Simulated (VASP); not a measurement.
C: single point with PBE+D3(BJ)

Crystal: C.

```
C
1.0
     1.23248    0.71157    3.36094
    -1.23248    0.71157    3.36094
     0.00000   -1.42315    3.36094
C
2
Direct
  0.17830 0.17830 0.13614
  0.82170 0.82170 0.86386
```

This cell differs from its parent crystal: atoms displaced along several vibrational modes.

```yaml
Program: VASP 6.6.1
Task: single point
Functional: PBE
Dispersion: D3(BJ)
Potentials_or_basis: VASP PAW PBE potentials, release 64 (C)
Cutoff: 520 eV
k_mesh: 15 × 15 × 15
Occupations: gaussian, width 0.05 eV
Spin: no spin polarisation
```

The pressure is 5.9 GPa. The largest force is 5.521 eV/Å. The dispersion energy per atom is -0.156 eV.

Forces on the atoms (eV/Å):
```
C    0.000 -5.473  0.724
C    0.000  5.473 -0.724
```

Stress tensor (GPa, compression positive):
```
20.44  0.00  0.00
 0.00 -2.42  2.38
 0.00  2.38 -0.42
```

Run time: 3.3 min on 1 thread of Intel(R) Xeon(R) Platinum 8259CL CPU @ 2.50GHz (Skylake/Cascade Lake), with other jobs on the host, peak memory 0.27 GiB.

Caveat: the cell differs from its parent crystal (atoms displaced along several vibrational modes); the stress differs along the axes, from -2 to 20 GPa; forces of over 1 eV/Å act on the atoms, so gaps and moduli don't describe the material at rest.
